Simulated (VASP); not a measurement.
Here is a VASP 6.6.1 calculation.

INCAR

```
  PREC = Accurate
  ENCUT = 650
  EDIFF = 1E-7
  ISMEAR = -1
  SIGMA = 0.05
  LREAL = False
  LASPH = True
  NELM = 120
  ALGO = Normal
  ISIF = 2
  LWAVE = False
  LCHARG = False
  GGA = CA
  IBRION = 2
  NSW = 80
  EDIFFG = -0.005
  GGA_COMPAT = False
  NELMIN = 4
```

File KPOINTS:

```
Automatic mesh
0
Gamma
  5 5 6
```

Contents of POSCAR:

```
Li2Pt
1.0
    4.1860000000      0.0000000000      0.0000000000
   -2.0930000000      3.6251800000      0.0000000000
    0.0000000000      0.0000000000      2.6610000000
Li Pt
2 1
Direct
    0.3484800000      0.6252900000      0.5563700000
    0.6666666667      0.3333333333      0.5000000000
    0.0000000000      0.0000000000      0.0000000000
```

Potentials or basis: VASP PAW LDA potentials, release 64 (Li_sv, Pt).

Run with:

```bash
$ cat potpaw_LDA.64/Li_sv/POTCAR potpaw_LDA.64/Pt/POTCAR > POTCAR
$ mpirun -np 1 vasp_std > vasp.out
```

Question: Estimate the band gap on the k mesh.

Answer: Zero (bands 8 and 9 overlap by 1.71 eV).

Question: Predict the energy gained by relaxing.

Answer: 29.5 meV/atom.

Step by step:
| step | energy change (eV) | largest force (eV/Å) | pressure (GPa) |
| --- | --- | --- | --- |
| 1 | 0.0000 | 0.7897 | -3.99 |
| 2 | -0.0413 | 0.5587 | -4.29 |
| 3 | -0.0830 | 0.1461 | -4.64 |
| 4 | -0.0833 | 0.1374 | -4.65 |
| 5 | -0.0854 | 0.0977 | -4.68 |
| 6 | -0.0875 | 0.0204 | -4.71 |
| 7 | -0.0875 | 0.0203 | -4.71 |
| 8 | -0.0876 | 0.0142 | -4.71 |
| 9 | -0.0876 | 0.0118 | -4.71 |
| 10 | -0.0877 | 0.0077 | -4.71 |
| 11 | -0.0877 | 0.0080 | -4.71 |
| 12 | -0.0877 | 0.0081 | -4.70 |
| 13 | -0.0878 | 0.0094 | -4.70 |
| 14 | -0.0879 | 0.0139 | -4.68 |
| 15 | -0.0880 | 0.0255 | -4.64 |
| 16 | -0.0880 | 0.0497 | -4.55 |
| 17 | -0.0881 | 0.0336 | -4.61 |
| 18 | -0.0881 | 0.0334 | -4.61 |
| 19 | -0.0881 | 0.0327 | -4.60 |
| 20 | -0.0882 | 0.0312 | -4.59 |
| 21 | -0.0882 | 0.0282 | -4.57 |
| 22 | -0.0884 | 0.0237 | -4.54 |
| 23 | -0.0883 | 0.0227 | -4.45 |
| 24 | -0.0884 | 0.0233 | -4.51 |
| 25 | -0.0884 | 0.0188 | -4.52 |
| 26 | -0.0885 | 0.0054 | -4.53 |
| 27 | -0.0885 | 0.0025 | -4.53 |

Caveat: the k points lie up to 0.39 Å⁻¹ apart, too coarse for converged energies and pressures of a metal; spin-orbit coupling is left out, which moves the levels of the heavy elements.

Timing: the LDA relaxation behind this (3 atoms in its input) needed 4.3 min (wall time) on one MPI rank of AMD EPYC 9R45 (Zen 5). The host was shared, so the time is rough.
